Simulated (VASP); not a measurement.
# W16CO: single point with PBE

The system is W16CO, a slab with vacuum.

```
CELL_PARAMETERS angstrom
6.36740 0.00000 0.00000
0.00000 6.36740 0.00000
0.00000 0.00000 21.29258
ATOMIC_POSITIONS crystal
W 0.25000 0.25000 0.18786
W 0.25000 0.75000 0.18786
W 0.75000 0.25000 0.18786
W 0.75000 0.75000 0.18786
W 0.00000 0.00000 0.26262
W 0.00000 0.50000 0.26262
W 0.50000 0.00000 0.26262
W 0.50000 0.50000 0.26262
W 0.25000 0.25000 0.34050
W 0.25000 0.75000 0.34050
W 0.75000 0.25000 0.34050
W 0.75000 0.75000 0.34050
W 0.00000 0.00000 0.40590
W 0.00000 0.50000 0.40590
W 0.50000 0.00000 0.40590
W 0.50000 0.50000 0.40590
C 0.12500 0.12500 0.48738
O 0.12500 0.12500 0.54262
```

| Property | Result |
| --- | --- |
| Program | VASP 6.6.1 |
| Task | single point |
| Functional | PBE |
| Potentials or basis | VASP PAW PBE potentials, release 64 (W_sv, C, O) |
| Cutoff | 520 eV |
| k mesh | 4 × 4 × 1 |
| Occupations | gaussian, width 0.1 eV |
| Spin | no spin polarisation |
| Dipole correction | yes |
| Further INCAR settings | LREAL = Auto; ALGO = Normal; EDIFF = 1e-06; NBANDS = 132 |

```yaml
Largest_force: 2.231 eV/Å
Band_gap_on_the_k_mesh: zero (bands 117 and 118 overlap by 0.30 eV)
```

Forces on the atoms (eV/Å):
```
W    0.048  0.048  2.117
W   -0.039 -0.053  2.044
W   -0.053 -0.039  2.044
W    0.003  0.003  2.050
W    0.053  0.053 -2.146
W    0.051  0.047 -2.052
W    0.047  0.051 -2.052
W    0.004  0.004 -2.231
W    0.262  0.262 -0.436
W    0.290 -0.223 -0.224
W   -0.223  0.290 -0.224
W   -0.778 -0.778 -0.338
W    0.716  0.716  1.108
W   -0.106 -0.163  0.265
W   -0.163 -0.106  0.265
W    0.113  0.113 -0.203
C   -0.923 -0.923 -0.695
O    0.698  0.698  0.706
```

Levels at points of the mesh, in eV from the Fermi level:
```tsv
k point	band 116	band 117	band 118	band 119	band 120	band 121
(0.00, 0.00, 0.00)	-0.14	0.24	0.29	0.69	0.85	0.90
(0.50, 0.00, 0.00)	-0.12	-0.12	-0.02	0.00	0.52	0.67
(0.50, 0.50, 0.00)	-0.10	-0.05	-0.03	-0.01	0.00	0.06
```

Wall time 54 min on 1 thread of Intel Xeon 8259CL (shared host), peak memory 1.1 GiB.

Caveat: spin-orbit coupling is left out, which moves the levels of the heavy elements.
